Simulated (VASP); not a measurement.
Input of a VASP 6.6.1 run:

INCAR

```
SYSTEM = As
PREC = Accurate ; ENCUT = 400
EDIFF = 1E-6 ; ISMEAR = 0
SIGMA = 0.05 ; LREAL = .FALSE.
LASPH = .TRUE. ; NELM = 120
ALGO = Normal ; ISIF = 2
LWAVE = .FALSE. ; LCHARG = .FALSE.
LDIPOL = .TRUE. ; IDIPOL = 3
DIPOL = 0.5 0.5 0.371 ; GGA = PE
IVDW = 12 ; NBANDS = 38
GGA_COMPAT = .FALSE. ; NELMDL = -8
```

File KPOINTS:

```
regular mesh
0
G
  9 9 1
  0 0 0
```

Contents of POSCAR:

```
As
1.0
    3.5716242608      0.0000000000      0.0000000000
   -1.7858121304      3.0931173426      0.0000000000
    0.0000000000      0.0000000000     20.2951239197
As
4
Direct
    0.3333333333      0.6666666667      0.2217281362
    0.6666666667      0.3333333333      0.2905900936
    0.8333333333      1.0000000000      0.4517125392
    0.5000000000      1.3333333333      0.5205744967
```

Potentials or basis: VASP PAW PBE potentials, release 64 (As_d).

Launch:

```console
$ cat potpaw_PBE.64/As_d/POTCAR > POTCAR
$ mpirun -np 1 vasp_std > vasp.out
```

Problem. What does it give for the dispersion energy per atom?

Solution. -0.273 eV.

Problem. Predict the largest force.

Solution. 0.072 eV/Å.

Forces on the atoms (eV/Å):
```
As  -0.020  0.009  0.012
As  -0.032  0.023  0.049
As   0.037 -0.021 -0.058
As   0.014 -0.011 -0.003
```

Caveat: the cell differs from its parent crystal (layers slid over each other).

The PBE+D3(BJ) single point behind this (4 atoms in its input) needed 3.1 min (wall time) on one MPI rank of Intel Xeon 6975P-C (Granite Rapids). The host was shared with other jobs, which can slow a run.
